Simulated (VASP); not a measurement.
# InSb in VASP: further runs

Runs on InSb. Level: PBE+D3(BJ). Tasks: single point.

Program: VASP 6.6.1. These are calculated values, not measurements. Logs are shortened: lines on timing, memory, paths and dates and some standing lists are left out, and cuts for length are marked.

## 1. The cell of the first run

The cell holds a slab with vacuum, 2 atoms: a = 4.645 Å, b = 4.645 Å, c = 28.000 Å, α = 90.00°, β = 90.00°, γ = 120.00°.

## 2. Single point, PBE+D3(BJ)

INCAR

```
ALGO = Normal
DIPOL = 0.5 0.5 0.500
EDIFF = 1E-6
ENCUT = 400
GGA = PE
GGA_COMPAT = False
IDIPOL = 3
ISIF = 2
ISMEAR = 0
IVDW = 12
LASPH = True
LCHARG = False
LDIPOL = True
LREAL = False
LWAVE = False
NBANDS = 16
NELM = 120
NELMDL = -8
PREC = Accurate
SIGMA = 0.02
```

KPOINTS

```
k-points
0
Gamma
  9 9 1
```

POSCAR

```
InSb
1.0
    4.6453219063      0.0000000000      0.0000000000
   -2.3226609532      4.0229667796      0.0000000000
    0.0000000000      0.0000000000     28.0000000000
In Sb
1 1
Direct
    0.3333333333      0.6666666667      0.5138313954
    0.6666666667      0.3333333333      0.4861686046
```

Potentials or basis: VASP PAW PBE potentials, release 64 (In_d, Sb).

The run is started by

```sh
> cat potpaw_PBE.64/In_d/POTCAR potpaw_PBE.64/Sb/POTCAR > POTCAR
> mpirun -np 1 vasp_std > vasp.out
```

OUTCAR:

```text
EDIFF = 1E-6
   ENCUT = 400
   GGA = PE
   ISIF = 2
   ISMEAR = 0
   IVDW = 12
   LASPH = True
   LREAL = False
   NELM = 120
   NELMDL = -8
   PREC = Accurate
 IVDW          = 12

 ion  position               nearest neighbor table
   1  0.333  0.667  0.514-   2 2.79   2 2.79   2 2.79
   2  0.667  0.333  0.486-   1 2.79   1 2.79   1 2.79

  LATTYP: Found a hexagonal cell.
 ALAT       =     4.6453219063
 C/A-ratio  =     6.0275693622

  Lattice vectors:

 A1 = (   4.6453219063,   0.0000000000,   0.0000000000)
 A2 = (  -2.3226609532,   4.0229667796,   0.0000000000)
 A3 = (   0.0000000000,   0.0000000000,  28.0000000000)

Analysis of symmetry for initial positions (statically):
=====================================================================
 Subroutine PRICEL returns:
 Original cell was already a primitive cell.

 Routine SETGRP: Setting up the symmetry group for a
 hexagonal supercell.

 Subroutine GETGRP returns: Found  6 space group operations
 (whereof  6 operations were pure point group operations)
 out of a pool of 24 trial point group operations.

The static configuration has the point symmetry C_3v.

Analysis of symmetry for dynamics (positions and initial velocities):
=====================================================================
 Subroutine PRICEL returns:
 Original cell was already a primitive cell.

 Routine SETGRP: Setting up the symmetry group for a
 hexagonal supercell.

 Subroutine GETGRP returns: Found  6 space group operations
 (whereof  6 operations were pure point group operations)
 out of a pool of 24 trial point group operations.

The dynamic configuration has the point symmetry C_3v.

 Subroutine INISYM returns: Found  6 space group operations
 (whereof  6 operations are pure point group operations),
 and found     1 'primitive' translations

----------------------------------------------------------------------------------------

                                     Primitive cell

  volume of cell :     523.2633

  direct lattice vectors                    reciprocal lattice vectors
     4.645321906  0.000000000  0.000000000     0.215270334  0.124286385  0.000000000
    -2.322660953  4.022966780  0.000000000     0.000000000  0.248572771  0.000000000
     0.000000000  0.000000000 28.000000000     0.000000000  0.000000000  0.035714286

  length of vectors
     4.645321906  4.645321906 28.000000000     0.248572771  0.248572771  0.035714286

  position of ions in fractional coordinates (direct lattice)
     0.333333333  0.666666667  0.513831395
     0.666666667  0.333333333  0.486168605

  ion indices of the primitive-cell ions
   primitive index   ion index
                 1           1
                 2           2

----------------------------------------------------------------------------------------

 KPOINTS: k-points

Automatic generation of k-mesh.
 Grid dimensions read from file:
 generate k-points for:    9    9    1

 Generating k-lattice:

  Cartesian coordinates                     Fractional coordinates (reciprocal lattice)
     0.023918926  0.013809598  0.000000000     0.111111111  0.000000000  0.000000000
     0.000000000  0.027619197  0.000000000     0.000000000  0.111111111  0.000000000
     0.000000000  0.000000000  0.035714286     0.000000000  0.000000000  1.000000000

  Length of vectors
     0.027619197  0.027619197  0.035714286

  Shift w.r.t. Gamma in fractional coordinates (k-lattice)
     0.000000000  0.000000000  0.000000000

 Subroutine IBZKPT returns following result:
 ===========================================

 Found     12 irreducible k-points:

 Following reciprocal coordinates:
            Coordinates               Weight
  0.000000  0.000000  0.000000      1.000000
  0.111111  0.000000  0.000000      6.000000
  0.222222  0.000000  0.000000      6.000000
  0.333333  0.000000  0.000000      6.000000
  0.444444  0.000000  0.000000      6.000000
  0.111111  0.111111  0.000000      6.000000
  0.222222  0.111111  0.000000     12.000000
  0.333333  0.111111  0.000000     12.000000
  0.444444  0.111111  0.000000      6.000000
  0.222222  0.222222  0.000000      6.000000
  0.333333  0.222222  0.000000     12.000000
  0.333333  0.333333  0.000000      2.000000
   k-points           NKPTS =     12   k-points in BZ     NKDIM =     12   number of bands    NBANDS=     16
   number of dos      NEDOS =    301   number of ions     NIONS =      2
   total plane-waves  NPLWV = 172800
   dimension x,y,z NGX =    30 NGY =   30 NGZ =  192
   dimension x,y,z NGXF=    60 NGYF=   60 NGZF=  384
   ions per type =               1   1
   NGX,Y,Z   is equivalent  to a cutoff of  10.74, 10.74, 11.40 a.u.
   NGXF,Y,Z  is equivalent  to a cutoff of  21.47, 21.47, 22.80 a.u.
 SYSTEM =  unknown system
   PREC   = accura    normal or accurate (medium, high low for compatibility)
   ISTART =      0    job   : 0-new  1-cont  2-samecut
   ICHARG =      2    charge: 1-file 2-atom 10-const
   ISPIN  =      1    spin polarized calculation?
   LNONCOLLINEAR =      F non collinear calculations
   LSORBIT =      F    spin-orbit coupling
   LASPH  =      T    aspherical Exc in radial PAW
   ENCUT  =  400.0 eV  29.40 Ry    5.42 a.u.   7.58  7.58 45.66*2*pi/ulx,y,z
   NELM   =    120;   NELMIN=  2; NELMDL= -8     # of ELM steps
   EDIFF  = 0.1E-05   stopping-criterion for ELM
   LREAL  =      F    real-space projection
   EDIFFG = 0.1E-04   stopping-criterion for IOM
   NSW    =      0    number of steps for IOM
   IBRION =     -1    ionic relax: 0-MD 1-quasi-New 2-CG
   NFREE  =      0    steps in history (QN), initial steepest desc. (CG)
   ISIF   =      2    stress and relaxation
   ISYM   =      2    0-nonsym 1-usesym 2-fastsym
   POTIM  = 0.5000    time-step for ionic-motion
   TEBEG  =    0.0;   TEEND  =   0.0 temperature during run
   PSTRESS=    0.0 pullay stress
   NELECT =      18.0000    total number of electrons
   NUPDOWN=      -1.0000    fix difference up-down
   EMIN   =  10.00;   EMAX   =-10.00  energy-range for DOS
   EFERMI =   0.00;   METHOD = LEGACY
   ISMEAR =     0;   SIGMA  =   0.02  broadening in eV -4-tet -1-fermi 0-gaus
   EFERMI_NEDOS =   21; number of points for ismear=-14 and -15
   IALGO  =     38    algorithm
   IMIX   =      4    mixing-type and parameters
     AMIX     =   0.40;   BMIX     =  1.00
     AMIX_MAG =   1.60;   BMIX_MAG =  1.00
  volume/ion in A,a.u.               =     261.63      1765.58
  Fermi-wavevector in a.u.,A,eV,Ry     =   0.532426  1.006138  3.856939  0.283477
  Thomas-Fermi vector in A             =   1.555906
   LORBIT       =      0    0 simple, 1 ext, 2 COOP (PROOUT), +10 PAW based schemes
   GGA     = PE    functional components
   LHFCALC =     F    Hartree Fock is set to
   AEXX    =    0.0000 exact exchange contribution
   IVDW    =    12    specifies the selected vdW correction
   LEPSILON=     F    determine dielectric tensor
   LRPA    =     F    only Hartree local field effects (RPA)
 non-spin polarized calculation
 Gauss-broadening in eV      SIGMA  =   0.02
  energy-cutoff  :      400.00
  volume of cell :      523.26
 maximum number of plane-waves:      9555
   NGX = 15   NGY = 15   NGZ = 91

 dipolmoment           0.000000      0.000000      0.000001 electrons x Angstroem

 number of electron      18.0000012 magnetization

 dipolmoment           0.000000      0.000000     -0.072351 electrons x Angstroem

 Free energy of the ion-electron system (eV)
  ---------------------------------------------------
  ext. energy  EPLUGINS =         0.00000000
  ---------------------------------------------------
  free energy    TOTEN  =        -6.19284593 eV

  energy without entropy =       -6.19284593  energy(sigma->0) =       -6.19284593

 E-fermi :  -3.4628     XC(G=0):  -1.5988

 val. band max:       -3.5510461765   @ k =   0.0000   0.0000   0.0000
 cond. band min:      -2.8058475227   @ k =   0.0000   0.0000   0.0000
 fundamental gap:      0.7451986538
 Fermi energy:        -3.4628416436

 k-point     1 :       0.0000    0.0000    0.0000
  band No.  band energies     occupation
      1     -17.7769      2.00000
      2     -17.7130      2.00000
      3     -17.7130      2.00000
      4     -17.6375      2.00000
      5     -17.6375      2.00000
      6     -12.8574      2.00000
[... 8 lines left out ...]
     15       1.1905      0.00000
     16       1.4586      0.00000

 k-point     2 :       0.1111    0.0000    0.0000
  band No.  band energies     occupation
      1     -17.7747      2.00000
      2     -17.7159      2.00000
      3     -17.7126      2.00000
      4     -17.6388      2.00000
      5     -17.6349      2.00000
      6     -12.7661      2.00000
[... 8 lines left out ...]
     15       1.3037      0.00000
     16       1.5092      0.00000

 k-point     3 :       0.2222    0.0000    0.0000
  band No.  band energies     occupation
      1     -17.7694      2.00000
      2     -17.7226      2.00000
      3     -17.7117      2.00000
      4     -17.6420      2.00000
      5     -17.6278      2.00000
      6     -12.5059      2.00000
[... 8 lines left out ...]
     15       1.7451      0.00000
     16       1.7501      0.00000

 k-point     4 :       0.3333    0.0000    0.0000
  band No.  band energies     occupation
      1     -17.7649      2.00000
      2     -17.7288      2.00000
      3     -17.7111      2.00000
      4     -17.6456      2.00000
      5     -17.6192      2.00000
      6     -12.1332      2.00000
[... 8 lines left out ...]
     15       2.5420      0.00000
     16       2.6193      0.00000
[... 96 lines left out ...]
 k-point    10 :       0.2222    0.2222    0.0000
  band No.  band energies     occupation
      1     -17.7606      2.00000
      2     -17.7318      2.00000
      3     -17.7124      2.00000
      4     -17.6454      2.00000
      5     -17.6179      2.00000
      6     -11.9373      2.00000
[... 8 lines left out ...]
     15       2.3680      0.00000
     16       2.6069      0.00000

 k-point    11 :       0.3333    0.2222    0.0000
  band No.  band energies     occupation
      1     -17.7573      2.00000
      2     -17.7346      2.00000
      3     -17.7131      2.00000
      4     -17.6463      2.00000
      5     -17.6150      2.00000
      6     -11.6599      2.00000
[... 8 lines left out ...]
     15       3.0491      0.00000
     16       3.1604      0.00000

 k-point    12 :       0.3333    0.3333    0.0000
  band No.  band energies     occupation
      1     -17.7544      2.00000
      2     -17.7364      2.00000
      3     -17.7138      2.00000
      4     -17.6460      2.00000
      5     -17.6151      2.00000
      6     -11.5524      2.00000
[... 8 lines left out ...]
     15       3.0266      0.00000
     16       3.0436      0.00000

------------------------ aborting loop because EDIFF is reached ----------------------------------------

 vacuum level on the upper side and lower side of the slab       (xc-potential included)        -0.349         0.336

 Edisp (eV)   -0.28261

 E8    (eV) :    -0.1448

  FORCE on cell =-STRESS in cart. coord.  units (eV):
  Direction    XX          YY          ZZ          XY          YZ          ZX
  --------------------------------------------------------------------------------------
  -------------------------------------------------------------------------------------
  Total      -0.02333    -0.02333    -0.01531     0.00000     0.00000     0.00000
  in kB      -0.07142    -0.07142    -0.04688     0.00000     0.00000     0.00000
  external pressure =       -0.06 kB  Pullay stress =        0.00 kB

 VOLUME and BASIS-vectors are now :
 -----------------------------------------------------------------------------
  energy-cutoff  :      400.00
  volume of cell :      523.26
      direct lattice vectors                 reciprocal lattice vectors
     4.645321906  0.000000000  0.000000000     0.215270334  0.124286385  0.000000000
    -2.322660953  4.022966780  0.000000000     0.000000000  0.248572771  0.000000000
     0.000000000  0.000000000 28.000000000     0.000000000  0.000000000  0.035714286

 POSITION                                       TOTAL-FORCE (eV/Angst)
 -----------------------------------------------------------------------------------
     -0.00000      2.68198     14.38728         0.000000      0.000000      0.006578
      2.32266      1.34099     13.61272         0.000000     -0.000000     -0.006578
 -----------------------------------------------------------------------------------
    total drift:                                0.000000     -0.000000      0.002011

  FREE ENERGIE OF THE ION-ELECTRON SYSTEM (eV)
  ---------------------------------------------------
  free  energy   TOTEN  =        -6.4754583171 eV

  energy  without entropy=       -6.4754583171  energy(sigma->0) =       -6.47545832

 vacuum level on the upper side and lower side of the slab         0.863         1.564
```

Wall time 2.3 min (1 thread of Intel Xeon 8481C, shared host); peak memory 0.42 GiB.

What came out:

```yaml
Free_energy: -6.4755 eV
Largest_force: 0.007 eV/Å
Band_gap_on_the_k_mesh: 0.75 eV
Dispersion_energy_per_atom: -0.141 eV
```

Forces in eV/Å, atoms in the order of the input:
```
In   0.000  0.000  0.007
Sb   0.000  0.000 -0.007
```

Levels at points of the mesh, in eV from the valence-band top:
```tsv
k point	band 5	band 6	band 7	band 8	band 9	band 10	band 11	band 12	band 13	band 14
(0.00, 0.00, 0.00)	-14.09	-9.31	-2.31	0.00	0.00	0.75	2.83	4.12	4.12	4.45
```

Caveat: semilocal functionals underestimate gaps, and a narrow one can read as zero; spin-orbit coupling is left out, which moves the levels of the heavy elements.

## 3. Single point, PBE+D3(BJ)

This run uses another cell than the first one.

INCAR

```
SYSTEM = InSb
PREC     = Accurate       ! precision mode
ENCUT    = 400            ! plane-wave cutoff, eV
EDIFF    = 1E-6           ! SCF threshold, eV
ISMEAR   = 0              ! smearing method
SIGMA    = 0.1            ! smearing width, eV
LREAL    = .FALSE.        ! projectors in reciprocal space
LASPH    = .TRUE.         ! aspherical terms in the spheres
NELM     = 120            ! most SCF steps
ALGO     = Normal         ! electronic algorithm
ISIF     = 2              ! what is computed and relaxed
LWAVE    = .FALSE.        ! write WAVECAR
LCHARG   = .FALSE.        ! write CHGCAR
LDIPOL   = .TRUE.       
IDIPOL   = 3            
DIPOL    = 0.5 0.5 0.500
GGA      = PE             ! functional
IVDW     = 12             ! dispersion correction
NBANDS   = 16             ! bands
GGA_COMPAT= .FALSE.      
NELMDL   = -8
```

KPOINTS

```
Automatic mesh
0
G
  12 12 1
  0 0 0
```

POSCAR

```
InSb
1.0
    4.7687281323      0.0000000000      0.0000000000
   -2.3843640662      4.1298397063      0.0000000000
    0.0000000000      0.0000000000     28.0000000000
In Sb
1 1
Direct
    0.3333333333      0.6666666667      0.5100357143
    0.6666666667      0.3333333333      0.4899642857
```

Potentials or basis: VASP PAW PBE potentials, release 64 (In_d, Sb).

The run is started by

```sh
> cat potpaw_PBE.64/In_d/POTCAR potpaw_PBE.64/Sb/POTCAR > POTCAR
> mpirun -np 1 vasp_std > vasp.out
```

It took 2.2 min on 1 thread of Intel Xeon 8481C, shared host; peak memory 0.52 GiB.

The run converged. Its results:

```
Free energy                : -6.4251 eV
Largest force              : 0.227 eV/Å
Band gap on the k mesh     : zero (bands 9 and 10 overlap by 0.01 eV)
Dispersion energy per atom : -0.133 eV
```

Forces on the atoms (eV/Å):
```
In   0.000  0.000  0.227
Sb   0.000  0.000 -0.227
```

Levels at points of the mesh, in eV from the Fermi level:
```csv
k point,band 6,band 7,band 8,band 9,band 10,band 11,band 12,band 13
"(0.00, 0.00, 0.00)",-9.35,-2.09,-0.40,-0.40,-0.06,3.16,3.77,3.77
"(0.50, 0.00, 0.00)",-8.37,-5.16,-1.48,-0.42,1.24,2.02,5.40,5.99
```

Caveat: spin-orbit coupling is left out, which moves the levels of the heavy elements.

The gap in the log of VASP goes by the Fermi energy; the results here count the filled bands.